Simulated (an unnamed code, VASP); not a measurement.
## WSe2: VASP beside the unnamed code

```xyz
3
Lattice="3.2177 0.0000 0.0000 -1.6088 2.7866 0.0000 0.0000 0.0000 24.7600" Properties=species:S:1:pos:R:3 pbc="T T T"
Se    1.6088    0.9289    7.3136
Se    1.6088    0.9289   10.6944
W     0.0000    1.8577    9.0041
```

Alike in both runs: task single point; functional PBEsol; dispersion D4; k mesh 12 × 12 × 1; occupations gaussian, width 0.04 eV; no spin polarisation.

|  | VASP | unnamed code |
| --- | --- | --- |
| version | VASP 6.6.1 | unnamed code |
| potentials or method | VASP PAW PBE potentials, release 64 (Se, W_sv), cutoff 400 eV | scalar-relativistic, plane waves, PAW |
| valence electrons in the cell | 26 | 46 |

|  | VASP | unnamed code | unnamed code less VASP |
| --- | --- | --- | --- |
| gap on the k mesh at the Fermi level (eV) | 1.61 | 1.60 | -0.002 |
| least direct gap on the mesh (eV) | 1.92 | 1.92 | +0.004 |
| rms of the force components (eV/Å) | 0.032 | 0.002 | -0.0293 |

VASP's potentials were made for PBE, not for PBEsol, and the unnamed code warns of the same on its side. VASP's potentials hold 26 valence electrons a cell and the unnamed code's 46, so a difference there can come from the potentials and not from the codes.

Neither program's run includes spin-orbit coupling.

Time and hardware:

- unnamed code: 9.8 s of wall time on 2 threads of an Arm Neoverse V2, started by `dft run input.yaml --threads 2 --pin off --max-ram 5120MiB --backend cpu --events-out ev --progress --plain --runs-dir out`.

Each run was timed once on a shared host, so it is rough. A run may also have computed things that aren't shown. The unnamed code was a development build. These times show the scale of the cost.
